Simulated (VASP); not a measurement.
Crystal: RbBH4.

```
Rb B H
1.0
     2.56715   -2.68395    0.00000
     2.56715    2.68395    0.00000
     0.00000    0.00000    3.90980
Rb B H
1 1 4
Direct
  0.00000 0.00000 0.00000
  0.50000 0.50000 0.50000
  0.74100 0.50100 0.67300
  0.25900 0.49900 0.67300
  0.49900 0.25900 0.32700
  0.50100 0.74100 0.32700
```

| Item | Value |
| --- | --- |
| Program | VASP 6.6.1 |
| Task | relaxation of cell and atoms |
| Functional | PBEsol |
| Potentials or basis | VASP PAW PBE potentials, release 64 (Rb_sv, B, H) |
| Cutoff | 600 eV |
| k mesh | 4 × 4 × 4 |
| Occupations | gaussian, width 0.01 eV |
| Spin | no spin polarisation |

At the start: pressure 20.7 GPa; volume 8.98 Å³/atom.

**Question.** How do energy, volume and symmetry change on relaxing?

**Answer.** Over 17 steps the energy falls by 181.9 meV/atom and the volume is 12.79 Å³/atom (+42.5 %); space group C222 (No. 21, to 0.1 Å) before, P-4m2 (No. 115, to 0.1 Å).

The path:
```tsv
step	energy change (eV)	largest force (eV/Å)	pressure (GPa)	volume (Å³)
1	0.0000	2.1217	20.69	53.88
2	-0.6305	1.4895	0.73	63.43
3	-0.7018	0.8278	4.60	60.79
4	-0.8888	0.5952	2.79	64.35
5	-1.0542	0.2789	0.59	71.58
6	-1.0624	0.2613	0.25	73.42
7	-1.0627	0.2618	0.16	73.87
8	-1.0790	0.1447	0.61	74.32
9	-1.0826	0.1872	0.94	74.66
10	-1.0891	0.0463	0.02	76.04
11	-1.0893	0.0180	0.13	75.86
12	-1.0899	0.0180	0.05	76.07
13	-1.0906	0.0209	-0.03	76.33
14	-1.0910	0.0323	-0.14	76.84
15	-1.0912	0.0520	0.06	76.79
16	-1.0912	0.0332	-0.01	76.80
17	-1.0915	0.0097	-0.04	76.76
```

Final structure:
```
Rb B H
1.0
     3.02210   -3.05020    0.00000
     3.02210    3.05020    0.00000
     0.00000    0.00000    4.16334
Rb B H
1 1 4
Direct
  0.00000 0.00000 0.00000
  0.50000 0.50000 0.50000
  0.73478 0.50083 0.66923
  0.26522 0.49917 0.66923
  0.49917 0.26522 0.33077
  0.50083 0.73478 0.33077
```

Caveat: the k points lie up to 0.38 Å⁻¹ apart in the final cell; the volume moved by over 15 % at a fixed basis, so the end points are rough; the PAW data sets were made with another functional, which shifts forces and pressure a little.

Timing: the PBEsol cell relaxation behind this (6 atoms in its input) took 2.7 min on one MPI rank of Intel Xeon 8259CL. Launch command: `mpirun -np 1 vasp_std > vasp.out`. The host was shared, so the time is rough.
